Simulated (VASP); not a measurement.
# Al3InN4 (Pm-3m) in VASP: a series of runs, part 2 of 2

VASP 6.6.1. Earlier steps stand in the parts before.

## 5. Relaxation of cell and atoms, PBE

This run uses another cell than the first one, of 14.19 Å³/atom.

Contents of INCAR:

```
SYSTEM = Al3InN4
PREC     = Accurate       ! precision mode
ENCUT    = 600            ! plane-wave cutoff, eV
EDIFF    = 1E-7           ! SCF threshold, eV
ISMEAR   = 0              ! smearing method
SIGMA    = 0.1            ! smearing width, eV
LREAL    = .FALSE.        ! projectors in reciprocal space
LASPH    = .TRUE.         ! aspherical terms in the spheres
NELM     = 120            ! most SCF steps
ALGO     = Normal         ! electronic algorithm
ISIF     = 3              ! what is computed and relaxed
LWAVE    = .FALSE.        ! write WAVECAR
LCHARG   = .FALSE.        ! write CHGCAR
GGA      = PE             ! functional
IBRION   = 2              ! ionic algorithm
NSW      = 90             ! ionic steps
EDIFFG   = -0.04          ! ionic threshold
GGA_COMPAT= .FALSE.      
NELMIN   = 4
```

Contents of KPOINTS:

```
regular mesh
0
G
  4 4 4
  0 0 0
```

Contents of POSCAR:

```
Al3InN4
1.0
    4.8417994600      0.0000000000      0.0000000000
    0.0000000000      4.8417994600      0.0000000000
    0.0000000000      0.0000000000      4.8417994600
Al In N
3 1 4
Direct
    0.0000000000      0.5000000000      0.0000000000
    0.5000000000      0.0000000000      0.0000000000
    0.0000000000      0.0000000000      0.5000000000
    0.5000000000      0.5000000000      0.5000000000
    0.0000000000      0.0000000000      0.0000000000
    0.5000000000      0.0000000000      0.5000000000
    0.0000000000      0.5000000000      0.5000000000
    0.5000000000      0.5000000000      0.0000000000
```

The run is started by

```
$ cat potpaw_PBE.64/Al/POTCAR potpaw_PBE.64/In_d/POTCAR potpaw_PBE.64/N/POTCAR > POTCAR
$ mpirun -np 1 vasp_std > vasp.out
```

Wall time 3.3 min (1 thread of Intel Xeon 8259CL, shared host); peak memory 0.27 GiB.

The run converged. Its results:

* Free energy: -51.8468 eV
* Relaxed volume: 9.85 Å³/atom
* Relaxed cell: a = 4.288 Å, b = 4.288 Å, c = 4.288 Å, α = 90.00°, β = 90.00°, γ = 90.00°
* Space group after relaxing (to 0.1 Å): Pm-3m (No. 221)
* Energy gained by relaxing: 680.5 meV/atom
* Ionic steps: 3
* Pressure after relaxing: -0.4 GPa
* Band gap on the k mesh: 1.84 eV (least direct gap 3.05 eV)

The path:
```csv
step,energy change (eV),largest force (eV/Å),pressure (GPa),volume (Å³)
1,0.0000,0.0000,-35.44,113.51
2,-4.4972,0.0000,36.39,69.36
3,-5.4437,0.0000,-0.44,78.82
```

Final structure:
```
CELL_PARAMETERS angstrom
4.28757 0.00000 0.00000
0.00000 4.28757 0.00000
0.00000 0.00000 4.28757
ATOMIC_POSITIONS crystal
Al 0.00000 0.50000 0.00000
Al 0.50000 0.00000 0.00000
Al 0.00000 0.00000 0.50000
In 0.50000 0.50000 0.50000
N 0.00000 0.00000 0.00000
N 0.50000 0.00000 0.50000
N 0.00000 0.50000 0.50000
N 0.50000 0.50000 0.00000
```

Levels at points of the mesh, in eV from the valence-band top:
| k point | band 18 | band 19 | band 20 | band 21 | band 22 | band 23 | band 24 | band 25 |
| --- | --- | --- | --- | --- | --- | --- | --- | --- |
| (0.00, 0.00, 0.00) | -3.49 | -1.21 | -1.21 | -1.21 | 1.84 | 1.84 | 2.07 | 2.36 |
| (0.50, 0.00, 0.00) | -2.55 | -2.55 | -2.35 | -2.35 | 4.71 | 4.79 | 5.23 | 6.13 |
| (0.50, 0.50, 0.00) | -2.00 | -2.00 | -1.99 | -0.06 | 5.95 | 5.96 | 6.12 | 6.12 |
| (0.50, 0.50, 0.50) | -1.75 | -1.75 | 0.00 | 0.00 | 3.78 | 3.88 | 3.88 | 3.88 |

Caveat: the volume moved by over 15 % at a fixed basis, so the end points are rough; spin-orbit coupling is left out, which moves the levels of the heavy elements. A k mesh can miss the band edges.

## 6. Single point, PBE, collinear spin, ferromagnetic start

This run uses another cell than the first one, of 14.19 Å³/atom.

Contents of INCAR:

```
  PREC = Accurate
  ENCUT = 600
  EDIFF = 1E-6
  ISMEAR = 0
  SIGMA = 0.1
  LREAL = False
  LASPH = True
  NELM = 200
  ALGO = Normal
  ISIF = 2
  LWAVE = False
  LCHARG = False
  ISPIN = 2
  MAGMOM = 0 0 0 0 1 1 1 1
  LORBIT = 11
  GGA = PE
  NBANDS = 35
  GGA_COMPAT = False
```

Contents of KPOINTS:

```
Automatic mesh
0
Gamma
  4 4 4
```

POSCAR is that of step 5.

Potentials or basis: VASP PAW PBE potentials, release 64 (Al, In_d, N).

The run is started by

```
$ cat potpaw_PBE.64/Al/POTCAR potpaw_PBE.64/In_d/POTCAR potpaw_PBE.64/N/POTCAR > POTCAR
$ mpirun -np 1 vasp_std > vasp.out
```

OUTCAR:

```text
PREC = Accurate
   ENCUT = 600
   EDIFF = 1E-6
   ISMEAR = 0
   LREAL = False
   LASPH = True
   NELM = 200
   ISIF = 2
   ISPIN = 2
   LORBIT = 11
   GGA = PE

 ion  position               nearest neighbor table
   1  0.000  0.500  0.000-   5 2.42   7 2.42   8 2.42   7 2.42   5 2.42   8 2.42   4 3.42   4 3.42
                             4 3.42   4 3.42
   2  0.500  0.000  0.000-   5 2.42   6 2.42   8 2.42   6 2.42   8 2.42   5 2.42   4 3.42   4 3.42
                             4 3.42   4 3.42
   3  0.000  0.000  0.500-   5 2.42   6 2.42   7 2.42   5 2.42   7 2.42   6 2.42   4 3.42   4 3.42
                             4 3.42   4 3.42
   4  0.500  0.500  0.500-   6 2.42   7 2.42   8 2.42   8 2.42   6 2.42   7 2.42   1 3.42   2 3.42
                             1 3.42   2 3.42   3 3.42   2 3.42   2 3.42   1 3.42   3 3.42   3 3.42
   5  0.000  0.000  0.000-   1 2.42   2 2.42   3 2.42   3 2.42   1 2.42   2 2.42
[... 961 lines left out ...]
      0.00000      2.42090      2.42090         0.000000      0.000000      0.000000
      2.42090      2.42090      0.00000         0.000000      0.000000      0.000000
 -----------------------------------------------------------------------------------
    total drift:                               -0.000000      0.000000     -0.000000

  FREE ENERGIE OF THE ION-ELECTRON SYSTEM (eV)
  ---------------------------------------------------
  free  energy   TOTEN  =       -46.4030753723 eV

  energy  without entropy=      -46.3976128260  energy(sigma->0) =      -46.40034410

 total charge

# of ion       s       p       d       tot
------------------------------------------
    1        0.324   0.218   0.000   0.541
    2        0.324   0.218   0.000   0.541
    3        0.324   0.218   0.000   0.541
    4        0.683   0.540   9.968  11.191
    5        1.253   2.244   0.000   3.497
    6        1.258   2.258   0.000   3.516
    7        1.258   2.258   0.000   3.516
    8        1.258   2.258   0.000   3.516
--------------------------------------------------
tot          6.683  10.211   9.968  26.861

 magnetization (x)

# of ion       s       p       d       tot
------------------------------------------
    1       -0.000  -0.000   0.000  -0.000
    2       -0.000  -0.000   0.000  -0.000
    3       -0.000  -0.000   0.000  -0.000
    4       -0.000  -0.000   0.000  -0.000
    5       -0.000   0.000   0.000   0.000
    6       -0.000   0.000   0.000  -0.000
    7       -0.000   0.000   0.000  -0.000
    8       -0.000   0.000   0.000  -0.000
--------------------------------------------------
tot         -0.000   0.000   0.000  -0.000
```

OSZICAR:

```text
N       E                     dE             d eps       ncg     rms          rms(c)
DAV:   1     0.316181771143E+03    0.31618E+03   -0.19615E+04  1403   0.138E+03
DAV:   2     0.644576175535E+00   -0.31554E+03   -0.28698E+03  1491   0.336E+02
DAV:   3    -0.490566683103E+02   -0.49701E+02   -0.47554E+02  1748   0.122E+02
DAV:   4    -0.517499230740E+02   -0.26933E+01   -0.26610E+01  1838   0.289E+01
DAV:   5    -0.518244202875E+02   -0.74497E-01   -0.74400E-01  1893   0.520E+00    0.164E+01
DAV:   6    -0.466085346264E+02    0.52159E+01   -0.21220E+01  2058   0.336E+01    0.749E+00
DAV:   7    -0.464938332157E+02    0.11470E+00   -0.19590E+00  1760   0.875E+00    0.358E+00
DAV:   8    -0.464260265240E+02    0.67807E-01   -0.17551E-01  1784   0.232E+00    0.187E+00
DAV:   9    -0.464040462414E+02    0.21980E-01   -0.18675E-02  1874   0.108E+00    0.899E-01
DAV:  10    -0.464028118487E+02    0.12344E-02   -0.56317E-03  2099   0.568E-01    0.277E-01
DAV:  11    -0.464030209643E+02   -0.20912E-03   -0.11907E-03  1774   0.231E-01    0.990E-02
DAV:  12    -0.464030809483E+02   -0.59984E-04   -0.12920E-04  1769   0.777E-02    0.423E-02
DAV:  13    -0.464030734268E+02    0.75215E-05   -0.35529E-05  2006   0.321E-02    0.190E-02
DAV:  14    -0.464030760251E+02   -0.25983E-05   -0.14906E-05  1808   0.176E-02    0.772E-03
DAV:  15    -0.464030753723E+02    0.65286E-06   -0.57398E-07   893   0.698E-03
   1 F= -.46403075E+02 E0= -.46400344E+02  d E =-.546255E-02  mag=    -0.0000
```

stdout:

```text
POSCAR found type information on POSCAR AlInN
 POSCAR found :  3 types and       8 ions
 scaLAPACK will be used
 LDA part: xc-table for (Slater+PW92), standard interpolation
 POSCAR, INCAR and KPOINTS ok, starting setup
 FFT: planning ... GRIDC
 FFT: planning ... GRID_SOFT
 FFT: planning ... GRID
 WAVECAR not read
 entering main loop
```

Run time: 2.9 min. Hardware: 1 thread of Intel Xeon 8259CL, shared host; peak memory 0.32 GiB.

What came out:

- Free energy: -46.4031 eV
- Pressure: -35.5 GPa
- Band gap on the k mesh: zero (filled and empty bands overlap)
- Net moment: 0.00 μB per cell
- Valence electrons inside the program's atomic spheres: Al 0.54; In 11.19; N 3.50, 3.52 (each value once)

Caveat: the cell stands under tension; semilocal functionals underestimate gaps, and a narrow one can read as zero; spin-orbit coupling is left out, which moves the levels of the heavy elements.

## 7. Relaxation of cell and atoms, PBE

Contents of INCAR:

```
SYSTEM = Al3InN4
  ALGO = Normal
  EDIFF = 1E-7
  EDIFFG = -0.01
  ENCUT = 600
  GGA = PE
  GGA_COMPAT = .False.
  IBRION = 2
  ISIF = 3
  ISMEAR = 0
  LASPH = .True.
  LCHARG = .False.
  LREAL = .False.
  LWAVE = .False.
  NELM = 120
  NELMIN = 4
  NSW = 100
  PREC = Accurate
  SIGMA = 0.02
```

Contents of KPOINTS:

```
k-points
0
Gamma
  6 6 6
  0 0 0
```

Edit POSCAR of step 6 so:

```diff
@@ -2,5 +2,5 @@
 1.0
-    4.8417994600      0.0000000000      0.0000000000
-    0.0000000000      4.8417994600      0.0000000000
-    0.0000000000      0.0000000000      4.8417994600
+    4.2847658264      0.0000000000      0.0000000000
+    0.0000000000      4.2847658264      0.0000000000
+    0.0000000000      0.0000000000      4.2847658264
 Al In N
```

The run is started by

```
$ cat potpaw_PBE.64/Al/POTCAR potpaw_PBE.64/In_d/POTCAR potpaw_PBE.64/N/POTCAR > POTCAR
$ mpirun -np 1 vasp_std > vasp.out
```

It took 87 s on 1 thread of Intel Xeon 8259CL, shared host; peak memory 0.23 GiB.

It converged, with:

| Item | Value |
| --- | --- |
| Free energy | -51.8046 eV |
| Pressure after relaxing | -0.1 GPa |
| Band gap on the k mesh | 1.85 eV (least direct gap 3.07 eV) |

Final structure:
```cif
data_structure
_symmetry_space_group_name_H-M 'P 1'
_symmetry_Int_Tables_number 1
_cell_length_a 4.2848
_cell_length_b 4.2848
_cell_length_c 4.2848
_cell_angle_alpha 90.000
_cell_angle_beta 90.000
_cell_angle_gamma 90.000
_cell_volume 78.66
loop_
_atom_site_label
_atom_site_type_symbol
_atom_site_fract_x
_atom_site_fract_y
_atom_site_fract_z
_atom_site_occupancy
Al1 Al 0.00000 0.50000 0.00000 1
Al2 Al 0.50000 0.00000 0.00000 1
Al3 Al 0.00000 0.00000 0.50000 1
In1 In 0.50000 0.50000 0.50000 1
N1 N 0.00000 0.00000 0.00000 1
N2 N 0.50000 0.00000 0.50000 1
N3 N 0.00000 0.50000 0.50000 1
N4 N 0.50000 0.50000 0.00000 1
```

Levels at points of the mesh, in eV from the valence-band top:
| k point | band 19 | band 20 | band 21 | band 22 | band 23 | band 24 |
| --- | --- | --- | --- | --- | --- | --- |
| (0.00, 0.00, 0.00) | -1.22 | -1.22 | -1.22 | 1.85 | 1.85 | 2.09 |
| (0.50, 0.00, 0.00) | -2.56 | -2.35 | -2.35 | 4.72 | 4.80 | 5.24 |
| (0.50, 0.50, 0.00) | -2.01 | -2.00 | -0.06 | 5.96 | 5.96 | 6.13 |
| (0.50, 0.50, 0.50) | -1.76 | 0.00 | 0.00 | 3.79 | 3.88 | 3.88 |

Caveat: the relaxation stopped at its first step, so nothing moved; spin-orbit coupling is left out, which moves the levels of the heavy elements. A k mesh can miss the band edges.

## 8. Summary

```tsv
task	spin	cell	k mesh	smearing	gap on the mesh (eV)	pressure (GPa)
single point	off	a = 4.285 Å, 8 atoms	4 × 4 × 4	gaussian 0.1 eV	1.85	-0.1
single point	off	a = 4.842 Å, 8 atoms	4 × 4 × 4	gaussian 0.1 eV	none	-35.5
single point	off	a = 4.285 Å, 8 atoms	6 × 6 × 6	gaussian 0.02 eV	1.85	-0.1
relaxation of cell and atoms	off	relaxed from a = 4.842 Å, 8 atoms	4 × 4 × 4	gaussian 0.1 eV	1.84	-0.4
single point	collinear, ferromagnetic start	a = 4.842 Å, 8 atoms	4 × 4 × 4	gaussian 0.1 eV	none	-35.5
relaxation of cell and atoms	off	relaxed from a = 4.285 Å, 8 atoms	6 × 6 × 6	gaussian 0.02 eV	1.85	-0.1
```

Alike in all rows: level PBE; potentials or basis VASP PAW PBE potentials, release 64 (Al, In_d, N); cutoff (eV) 600.

Caveats: spin-orbit coupling is left out, which moves the levels of the heavy elements; the cell stands under tension (at least some runs); semilocal functionals underestimate gaps, and a narrow one can read as zero (at least some runs); the volume moved by over 15 % at a fixed basis, so the end points are rough (at least some runs); the relaxation stopped at its first step, so nothing moved (at least some runs).

Absolute energies hang on the potentials; compare differences alone.
